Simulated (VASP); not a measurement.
Crystal: Ta2N.

```xyz
3
Lattice="3.1129 0.0000 0.0000 -1.5564 2.6958 0.0000 0.0000 0.0000 4.8698" Properties=species:S:1:pos:R:3 pbc="T T T"
Ta    0.0000    1.7972    1.2404
Ta    1.5564    0.8986    3.6294
N     0.0000    0.0000    0.0000
```

| Item | Value |
| --- | --- |
| Program | VASP 6.6.1 |
| Task | relaxation of cell and atoms |
| Functional | PBEsol |
| Potentials or basis | VASP PAW PBE potentials, release 64 (Ta_pv, N) |
| Cutoff | 600 eV |
| k mesh | 10 × 10 × 6 |
| Occupations | fermi-dirac, width 0.05 eV |
| Spin | no spin polarisation |
| Hubbard terms | Ta d U = 8.0 eV |

At the start: pressure 15.2 GPa; volume 13.62 Å³/atom.

Task: How do energy, volume and symmetry change on relaxing?

Result: Over 10 steps the energy falls by 48.3 meV/atom and the volume is 14.29 Å³/atom (+4.9 %); space group P-3m1 (No. 164, to 0.1 Å) before and after.

The path:
| step | energy change (eV) | largest force (eV/Å) | pressure (GPa) | volume (Å³) |
| --- | --- | --- | --- | --- |
| 1 | 0.0000 | 0.7925 | 15.24 | 40.87 |
| 2 | 0.4575 | 0.7941 | -26.90 | 49.01 |
| 3 | -0.1175 | 0.0925 | -1.72 | 43.22 |
| 4 | -0.1178 | 0.1192 | -0.99 | 43.10 |
| 5 | -0.1386 | 0.0573 | -0.27 | 42.94 |
| 6 | -0.1445 | 0.0318 | 0.40 | 42.82 |
| 7 | -0.1447 | 0.0158 | 0.66 | 42.78 |
| 8 | -0.1447 | 0.0219 | 0.57 | 42.79 |
| 9 | -0.1439 | 0.0472 | -1.32 | 43.10 |
| 10 | -0.1449 | 0.0015 | 0.00 | 42.88 |

Final structure:
```yaml
crystal:
  lattice:
    - [3.10477, 0.00000, 0.00000]
    - [-1.55239, 2.68881, 0.00000]
    - [0.00000, 0.00000, 5.13689]
  atoms:
    - { symbol: Ta, position: [0.33333, 0.66667, 0.25988] }
    - { symbol: Ta, position: [0.66667, 0.33333, 0.74012] }
    - { symbol: N, position: [0.00000, 0.00000, 0.00000] }
```

Caveat: the PAW data sets were made with another functional, which shifts forces and pressure a little; U without spin polarisation on a metal has little footing.

Cost: the PBEsol+U cell relaxation behind this (3 atoms in its input) took 3.2 min of wall time on one MPI rank of Intel Xeon 6975P-C (Granite Rapids). Command: `mpirun -np 1 vasp_std > vasp.out`. The host was shared, so the time is rough.
